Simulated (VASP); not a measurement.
Input of a VASP 6.6.1 run:

File INCAR:

```
PREC = Accurate
ENCUT = 520
EDIFF = 1E-6
ISMEAR = 0
SIGMA = 0.15
LREAL = F
LASPH = T
NELM = 60
ALGO = Normal
ISIF = 2
LWAVE = F
LCHARG = F
GGA = PS
NBANDS = 16
```

The input KPOINTS:

```
regular mesh
0
Gamma
  18 18 12
```

POSCAR

```
ZrB2
1.0
    3.2601961967      0.0000000000      0.0000000000
   -1.6300980984      2.8234127276      0.0000000000
    0.0000000000      0.0000000000      3.0208977958
Zr B
1 2
Direct
    0.0000000000      0.0000000000      0.0000000000
    0.3333333333      0.6666666667      0.5000000000
    0.6666666667      0.3333333333      0.5000000000
```

Potentials or basis: VASP PAW PBE potentials, release 64 (Zr_sv, B).

The run is started by

```bash
$ cat potpaw_PBE.64/Zr_sv/POTCAR potpaw_PBE.64/B/POTCAR > POTCAR
$ mpirun -np 1 vasp_std > vasp.out
```

Q: What does it give for the pressure?

A: 25.5 GPa.

Q: Estimate the band gap on the k mesh.

A: Zero (bands 9 and 10 overlap by 1.90 eV).

Stress tensor (GPa, compression positive):
```
 3.63  0.00  0.00
 0.00  3.63  0.00
 0.00  0.00 69.26
```

Caveat: the stress differs along the axes, from 4 to 69 GPa; the PAW data sets were made with another functional, which shifts forces and pressure a little.

Run time: the PBEsol single point behind this (3 atoms in its input) took 26 s of wall time on one MPI rank of Intel Xeon 6975P-C (Granite Rapids). The host was shared with other jobs, which can slow a run.
